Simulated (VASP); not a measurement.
# Si5Ru (P6/mmm) in VASP: notebook

Si5Ru is run at these levels: PBE; tasks: single point.

All numbers are computed with VASP 6.6.1; they aren't measurements. Logs are shortened: lines on timing, memory, paths and dates and some standing lists are left out, and cuts for length are marked.

## 1. The cell of the first run

Symmetry: P6/mmm, No. 191, hexagonal system. Conventional cell: a = 5.003 Å, b = 5.003 Å, c = 4.065 Å, α = 90.00°, β = 90.00°, γ = 120.00°. Within 3.3 Å of Si (site symmetry -6m2) lie 9 Si at 2.49 to 2.89 Å and 3 Ru at 2.89 Å. Within 3.3 Å of Si (site symmetry mmm) lie 8 Si at 2.49 to 2.50 Å and 4 Ru at 3.22 Å. Within 3.8 Å of Ru (site symmetry 6/mmm) lie 18 Si at 2.89 to 3.22 Å.

The cell was generated, and may not be a known phase.

## 2. Single point, PBE

Contents of INCAR:

```
PREC = Accurate
ENCUT = 520
EDIFF = 1E-6
ISMEAR = 0
SIGMA = 0.1
LREAL = F
LASPH = T
NELM = 60
ALGO = Normal
ISIF = 2
LWAVE = F
LCHARG = F
GGA = PE
NBANDS = 26
```

Contents of KPOINTS:

```
Automatic mesh
0
Gamma
  6 6 4
```

Contents of POSCAR:

```
Si5Ru
1.0
    5.0029362700      0.0000000000      0.0000000000
   -2.5014681400      4.3326699100      0.0000000000
    0.0000000000      0.0000000000      4.0647694200
Si Ru
5 1
Direct
    0.3333333300      0.6666666700      0.0000000000
    0.6666666700      0.3333333300      0.0000000000
    0.5000000000      0.0000000000      0.5000000000
    0.5000000000      0.5000000000      0.5000000000
    0.0000000000      0.5000000000      0.5000000000
    0.0000000000      0.0000000000      0.0000000000
```

Potentials or basis: VASP PAW PBE potentials, release 64 (Si, Ru_pv).

On the command line:

```bash
> cat potpaw_PBE.64/Si/POTCAR potpaw_PBE.64/Ru_pv/POTCAR > POTCAR
> mpirun -np 1 vasp_std > vasp.out
```

OUTCAR:

```text
PREC = Accurate
   ENCUT = 520
   EDIFF = 1E-6
   ISMEAR = 0
   LREAL = F
   LASPH = T
   NELM = 60
   ISIF = 2
   GGA = PE

 ion  position               nearest neighbor table
   1  0.333  0.667  0.000-   5 2.49   5 2.49   3 2.49   3 2.49   4 2.49   4 2.49   2 2.89   6 2.89
                             2 2.89   6 2.89   6 2.89   2 2.89
   2  0.667  0.333  0.000-   5 2.49   5 2.49   3 2.49   3 2.49   4 2.49   4 2.49   1 2.89   6 2.89
                             1 2.89   6 2.89   6 2.89   1 2.89
   3  0.500  0.000  0.500-   1 2.49   2 2.49   1 2.49   2 2.49   5 2.50   5 2.50   4 2.50   4 2.50
                             6 3.22   6 3.22   6 3.22   6 3.22
   4  0.500  0.500  0.500-   1 2.49   2 2.49   1 2.49   2 2.49   5 2.50   5 2.50   3 2.50   3 2.50
                             6 3.22   6 3.22   6 3.22   6 3.22
   5  0.000  0.500  0.500-   1 2.49   2 2.49   1 2.49   2 2.49   4 2.50   4 2.50   3 2.50   3 2.50
                             6 3.22   6 3.22   6 3.22   6 3.22
   6  0.000  0.000  0.000-   1 2.89   2 2.89   2 2.89   1 2.89   2 2.89   1 2.89   3 3.22   3 3.22
                             3 3.22   3 3.22   4 3.22   4 3.22   4 3.22   4 3.22   5 3.22   5 3.22

  LATTYP: Found a hexagonal cell.
 ALAT       =     5.0029362700
 C/A-ratio  =     0.8124767538

  Lattice vectors:

 A1 = (   5.0029362700,   0.0000000000,   0.0000000000)
 A2 = (  -2.5014681400,   4.3326699100,   0.0000000000)
 A3 = (   0.0000000000,   0.0000000000,   4.0647694200)

Analysis of symmetry for initial positions (statically):
=====================================================================
 Subroutine PRICEL returns:
 Original cell was already a primitive cell.

 Routine SETGRP: Setting up the symmetry group for a
 hexagonal supercell.

 Subroutine GETGRP returns: Found 24 space group operations
 (whereof 24 operations were pure point group operations)
 out of a pool of 24 trial point group operations.

The static configuration has the point symmetry D_6h.

Analysis of symmetry for dynamics (positions and initial velocities):
=====================================================================
 Subroutine PRICEL returns:
 Original cell was already a primitive cell.

 Routine SETGRP: Setting up the symmetry group for a
 hexagonal supercell.

 Subroutine GETGRP returns: Found 24 space group operations
 (whereof 24 operations were pure point group operations)
 out of a pool of 24 trial point group operations.

The dynamic configuration has the point symmetry D_6h.

 Subroutine INISYM returns: Found 24 space group operations
 (whereof 24 operations are pure point group operations),
 and found     1 'primitive' translations

----------------------------------------------------------------------------------------

                                     Primitive cell

  volume of cell :      88.1082

  direct lattice vectors                    reciprocal lattice vectors
     5.002936270  0.000000000  0.000000000     0.199882618  0.115402283  0.000000000
    -2.501468140  4.332669910  0.000000000     0.000000000  0.230804566  0.000000000
     0.000000000  0.000000000  4.064769420     0.000000000  0.000000000  0.246016415

  length of vectors
     5.002936270  5.002936278  4.064769420     0.230804567  0.230804566  0.246016415

  position of ions in fractional coordinates (direct lattice)
     0.333333330  0.666666670  0.000000000
     0.666666670  0.333333330  0.000000000
     0.500000000  0.000000000  0.500000000
     0.500000000  0.500000000  0.500000000
     0.000000000  0.500000000  0.500000000
     0.000000000  0.000000000  0.000000000

  ion indices of the primitive-cell ions
   primitive index   ion index
                 1           1
                 2           2
                 3           3
                 4           4
                 5           5
                 6           6

----------------------------------------------------------------------------------------

 KPOINTS: Automatic mesh

Automatic generation of k-mesh.
 Grid dimensions read from file:
 generate k-points for:    6    6    4

 Generating k-lattice:

  Cartesian coordinates                     Fractional coordinates (reciprocal lattice)
     0.033313770  0.019233714  0.000000000     0.166666667  0.000000000  0.000000000
     0.000000000  0.038467428  0.000000000     0.000000000  0.166666667  0.000000000
     0.000000000  0.000000000  0.061504104     0.000000000  0.000000000  0.250000000

  Length of vectors
     0.038467428  0.038467428  0.061504104

  Shift w.r.t. Gamma in fractional coordinates (k-lattice)
     0.000000000  0.000000000  0.000000000

 Subroutine IBZKPT returns following result:
 ===========================================

 Found     21 irreducible k-points:

 Following reciprocal coordinates:
            Coordinates               Weight
  0.000000  0.000000  0.000000      1.000000
  0.166667  0.000000  0.000000      6.000000
  0.333333 -0.000000  0.000000      6.000000
  0.500000 -0.000000  0.000000      3.000000
  0.166667  0.166667  0.000000      6.000000
  0.333333  0.166667  0.000000     12.000000
[... 13 lines left out ...]
  0.333333  0.166667  0.500000     12.000000
  0.333333  0.333333  0.500000      2.000000
   k-points           NKPTS =     21   k-points in BZ     NKDIM =     21   number of bands    NBANDS=     26
   number of dos      NEDOS =    301   number of ions     NIONS =      6
   total plane-waves  NPLWV =  48000
   dimension x,y,z NGX =    40 NGY =   40 NGZ =   30
   dimension x,y,z NGXF=    80 NGYF=   80 NGZF=   60
   ions per type =               5   1
   NGX,Y,Z   is equivalent  to a cutoff of  13.29, 13.29, 12.27 a.u.
   NGXF,Y,Z  is equivalent  to a cutoff of  26.58, 26.58, 24.54 a.u.
 SYSTEM =  unknown system
   PREC   = accura    normal or accurate (medium, high low for compatibility)
   ISTART =      0    job   : 0-new  1-cont  2-samecut
   ICHARG =      2    charge: 1-file 2-atom 10-const
   ISPIN  =      1    spin polarized calculation?
   LNONCOLLINEAR =      F non collinear calculations
   LSORBIT =      F    spin-orbit coupling
   LASPH  =      T    aspherical Exc in radial PAW
   ENCUT  =  520.0 eV  38.22 Ry    6.18 a.u.   9.30  9.30  7.56*2*pi/ulx,y,z
   NELM   =     60;   NELMIN=  2; NELMDL= -5     # of ELM steps
   EDIFF  = 0.1E-05   stopping-criterion for ELM
   LREAL  =      F    real-space projection
   EDIFFG = 0.1E-04   stopping-criterion for IOM
   NSW    =      0    number of steps for IOM
   IBRION =     -1    ionic relax: 0-MD 1-quasi-New 2-CG
   NFREE  =      0    steps in history (QN), initial steepest desc. (CG)
   ISIF   =      2    stress and relaxation
   ISYM   =      2    0-nonsym 1-usesym 2-fastsym
   POTIM  = 0.5000    time-step for ionic-motion
   TEBEG  =    0.0;   TEEND  =   0.0 temperature during run
   PSTRESS=    0.0 pullay stress
   NELECT =      34.0000    total number of electrons
   NUPDOWN=      -1.0000    fix difference up-down
   EMIN   =  10.00;   EMAX   =-10.00  energy-range for DOS
   EFERMI =   0.00;   METHOD = LEGACY
   ISMEAR =     0;   SIGMA  =   0.10  broadening in eV -4-tet -1-fermi 0-gaus
   EFERMI_NEDOS =   21; number of points for ismear=-14 and -15
   IALGO  =     38    algorithm
   IMIX   =      4    mixing-type and parameters
     AMIX     =   0.40;   BMIX     =  1.00
     AMIX_MAG =   1.60;   BMIX_MAG =  1.00
  volume/ion in A,a.u.               =      14.68        99.10
  Fermi-wavevector in a.u.,A,eV,Ry     =   1.191870  2.252308 19.327819  1.420555
  Thomas-Fermi vector in A             =   2.327922
   LORBIT       =      0    0 simple, 1 ext, 2 COOP (PROOUT), +10 PAW based schemes
   GGA     = PE    functional components
   LHFCALC =     F    Hartree Fock is set to
   AEXX    =    0.0000 exact exchange contribution
   IVDW    =     0    specifies the selected vdW correction
   LEPSILON=     F    determine dielectric tensor
   LRPA    =     F    only Hartree local field effects (RPA)
 non-spin polarized calculation
 Gauss-broadening in eV      SIGMA  =   0.10
  energy-cutoff  :      520.00
  volume of cell :       88.11
 maximum number of plane-waves:      2397
 NGX is ok and might be reduce to    40

 number of electron      34.0000008 magnetization

 Free energy of the ion-electron system (eV)
  ---------------------------------------------------
  ext. energy  EPLUGINS =         0.00000000
  ---------------------------------------------------
  free energy    TOTEN  =       -31.70159625 eV

  energy without entropy =      -31.68719897  energy(sigma->0) =      -31.69439761

 E-fermi :  10.3156     XC(G=0): -11.4441

 val. band max:       10.2204952540   @ k =   0.3333   0.3333   0.5000
 cond. band min:      10.3316461054   @ k =   0.0000   0.0000   0.0000
 fundamental gap:      0.1111508514
 Fermi energy:        10.3155683393

 k-point     1 :       0.0000    0.0000    0.0000
  band No.  band energies     occupation
      1     -32.0935      2.00000
      2     -32.0935      2.00000
      3     -31.8615      2.00000
      4      -4.4502      2.00000
      5       0.8902      2.00000
      6       2.5182      2.00000
[... 18 lines left out ...]
     25      13.7110      0.00000
     26      16.7828      0.00000

 k-point     2 :       0.1667    0.0000    0.0000
  band No.  band energies     occupation
      1     -32.0936      2.00000
      2     -32.0935      2.00000
      3     -31.8615      2.00000
      4      -4.2677      2.00000
      5      -0.0850      2.00000
      6       2.3805      2.00000
[... 18 lines left out ...]
     25      14.8366      0.00000
     26      15.5607      0.00000

 k-point     3 :       0.3333   -0.0000    0.0000
  band No.  band energies     occupation
      1     -32.0939      2.00000
      2     -32.0936      2.00000
      3     -31.8614      2.00000
      4      -3.7567      2.00000
      5      -1.3817      2.00000
      6       2.1541      2.00000
[... 485 lines left out ...]
 k-point    20 :       0.3333    0.1667    0.5000
  band No.  band energies     occupation
      1     -32.0936      2.00000
      2     -32.0933      2.00000
      3     -31.8659      2.00000
      4      -1.7376      2.00000
      5      -0.4931      2.00000
      6      -0.4187      2.00000
[... 18 lines left out ...]
     25      15.6838      0.00000
     26      16.1187      0.00000

 k-point    21 :       0.3333    0.3333    0.5000
  band No.  band energies     occupation
      1     -32.0935      2.00000
      2     -32.0935      2.00000
      3     -31.8659      2.00000
      4      -1.1288      2.00000
      5      -1.1288      2.00000
      6       0.1067      2.00000
[... 18 lines left out ...]
     25      15.7087      0.00000
     26      15.7088      0.00000

------------------------ aborting loop because EDIFF is reached ----------------------------------------

  FORCE on cell =-STRESS in cart. coord.  units (eV):
  Direction    XX          YY          ZZ          XY          YZ          ZX
  --------------------------------------------------------------------------------------
  -------------------------------------------------------------------------------------
  Total       -1.3761467     -1.3761467      5.6050661      0.0000000     -0.0000000      0.0000000
  in kB      -25.0241213    -25.0241213    101.9236186      0.0000000     -0.0000000      0.0000000
  external PRESSURE =      17.2917920 kB  Pullay stress =       0.0000000 kB

 VOLUME and BASIS-vectors are now :
 -----------------------------------------------------------------------------
  energy-cutoff  :      520.00
  volume of cell :       88.11
      direct lattice vectors                 reciprocal lattice vectors
     5.002936270  0.000000000  0.000000000     0.199882618  0.115402283  0.000000000
    -2.501468140  4.332669910  0.000000000     0.000000000  0.230804566  0.000000000
     0.000000000  0.000000000  4.064769420     0.000000000  0.000000000  0.246016415

 POSITION                                       TOTAL-FORCE (eV/Angst)
 -----------------------------------------------------------------------------------
     -0.00000      2.88845      0.00000         0.000000      0.000000     -0.000000
      2.50147      1.44422      0.00000        -0.000000      0.000000      0.000000
      2.50147      0.00000      2.03238        -0.000000      0.000000     -0.000000
      1.25073      2.16633      2.03238        -0.000000      0.000000     -0.000000
     -1.25073      2.16633      2.03238        -0.000000      0.000000     -0.000000
      0.00000      0.00000      0.00000        -0.000000      0.000000     -0.000000
 -----------------------------------------------------------------------------------
    total drift:                               -0.000000      0.000000     -0.000000

  FREE ENERGIE OF THE ION-ELECTRON SYSTEM (eV)
  ---------------------------------------------------
  free  energy   TOTEN  =       -31.7015962542 eV

  energy  without entropy=      -31.6871989707  energy(sigma->0) =      -31.69439761
```

It took 29 s on 1 thread of AMD EPYC 9R45 (Zen 5), shared host; peak memory 0.19 GiB.

Results:

```yaml
Free_energy: -31.7016 eV
Pressure: 1.7 GPa
Band_gap_on_the_k_mesh: zero (bands 17 and 18 overlap by 0.90 eV)
```

Stress tensor (GPa, compression positive):
```
-2.50  0.00  0.00
 0.00 -2.50  0.00
 0.00  0.00 10.19
```

Caveat: the k points lie up to 0.39 Å⁻¹ apart, too coarse for converged energies and pressures of a metal.

## 3. Single point, PBE

This run uses another cell than the first one, of 15.15 Å³/atom.

Contents of INCAR:

```
SYSTEM = Si5Ru
PREC = Accurate ; ENCUT = 520
EDIFF = 1E-7 ; ISMEAR = 0
SIGMA = 0.1 ; LREAL = .False.
LASPH = .True. ; NELM = 100
ALGO = Normal ; ISIF = 2
LWAVE = .False. ; LCHARG = .False.
GGA = PE ; NBANDS = 26
```

Contents of KPOINTS:

```
regular mesh
0
Gamma
  12 12 10
  0 0 0
```

Contents of POSCAR:

```
Si5Ru
1.0
    4.7112418701      0.0000000027      0.0000000000
   -2.3556209374      4.0800551415      0.0000000000
    0.0000000000      0.0000000000      4.7296821782
Si Ru
5 1
Direct
    0.3333333333      0.6666666667      0.0000000000
    0.6666666667      0.3333333333      0.0000000000
    0.5000000000      0.0000000000      0.5000000000
    0.5000000000      0.5000000000      0.5000000000
    0.0000000000      0.5000000000      0.5000000000
    0.0000000000      0.0000000000      0.0000000000
```

Potentials or basis: VASP PAW PBE potentials, release 64 (Si, Ru_pv).

On the command line:

```bash
> cat potpaw_PBE.64/Si/POTCAR potpaw_PBE.64/Ru_pv/POTCAR > POTCAR
> mpirun -np 1 vasp_std > vasp.out
```

Run time: 2.4 min. Hardware: 1 thread of AMD EPYC 9R45 (Zen 5), shared host; peak memory 0.33 GiB.

The run converged. Its results:

```
Free energy            : -32.5144 eV
Pressure               : -0.1 GPa
Band gap on the k mesh : zero (bands 17 and 18 overlap by 2.16 eV)
```

Levels at points of the mesh, in eV from the Fermi level:
| k point | band 13 | band 14 | band 15 | band 16 | band 17 | band 18 | band 19 | band 20 | band 21 | band 22 |
| --- | --- | --- | --- | --- | --- | --- | --- | --- | --- | --- |
| (0.00, 0.00, 0.00) | -1.85 | -1.68 | -1.68 | -1.45 | -1.34 | -0.82 | 0.69 | 0.69 | 1.71 | 2.12 |
| (0.50, 0.00, 0.00) | -2.45 | -2.33 | -1.39 | -0.29 | 0.16 | 0.53 | 1.65 | 1.68 | 1.93 | 1.98 |
| (0.00, 0.00, 0.50) | -3.86 | -1.96 | -0.41 | -0.41 | 0.05 | 0.05 | 0.22 | 0.90 | 0.90 | 1.42 |
| (0.50, 0.00, 0.50) | -1.54 | -1.31 | -0.67 | -0.14 | 1.21 | 1.37 | 1.47 | 2.24 | 2.26 | 3.25 |

The gap in the log of VASP goes by the Fermi energy; the results here count the filled bands.